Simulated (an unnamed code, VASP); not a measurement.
## Be2Pd: VASP beside the unnamed code

```
CELL_PARAMETERS angstrom
3.71329 0.00000 0.00000
-1.85665 3.21580 0.00000
0.00000 0.00000 2.62258
ATOMIC_POSITIONS crystal
Be 0.33333 0.66667 0.50000
Be 0.66667 0.33333 0.50000
Pd 0.00000 0.00000 0.00000
```

Alike in both runs: functional PBE; k mesh 12 × 12 × 18; occupations gaussian, width 0.1 eV; no spin polarisation.

The unnamed code relaxed the structure, and its values are those at the end. VASP's run is a single point on that final structure, the one shown.

|  | VASP | unnamed code |
| --- | --- | --- |
| version | VASP 6.6.1 | unnamed code |
| potentials or method | VASP PAW PBE potentials, release 64 (Be, Pd) | scalar-relativistic, plane waves, PAW |
| plane-wave cutoff (eV) | 520 | 420 |
| valence electrons in the cell | 14 | 22 |

|  | VASP | unnamed code | unnamed code less VASP |
| --- | --- | --- | --- |
| gap on the k mesh at the Fermi level (eV) | none | none | - |
| pressure (GPa) | 0.0 | 0.0 | +0.04 |

A gap of «none» marks a metal or a gap that the smearing closes. With one functional, cell and mesh, what is left measures potentials, basis and numerics. VASP's potentials hold 14 valence electrons a cell and the unnamed code's 22, so a difference there can come from the potentials and not from the codes.

Run times:

- unnamed code: 11 s of wall time on 1 thread of an Intel Xeon 6975P-C (Granite Rapids), started by `dft run input.yaml --threads 1 --pin off --max-ram 2560MiB --backend cpu --events-out ev --progress --plain --runs-dir out`.

Each time is that of a single run on a host shared with other jobs, which can slow it. The unnamed code's time covers its whole relaxation, of 4 steps. The unnamed code was a development build.
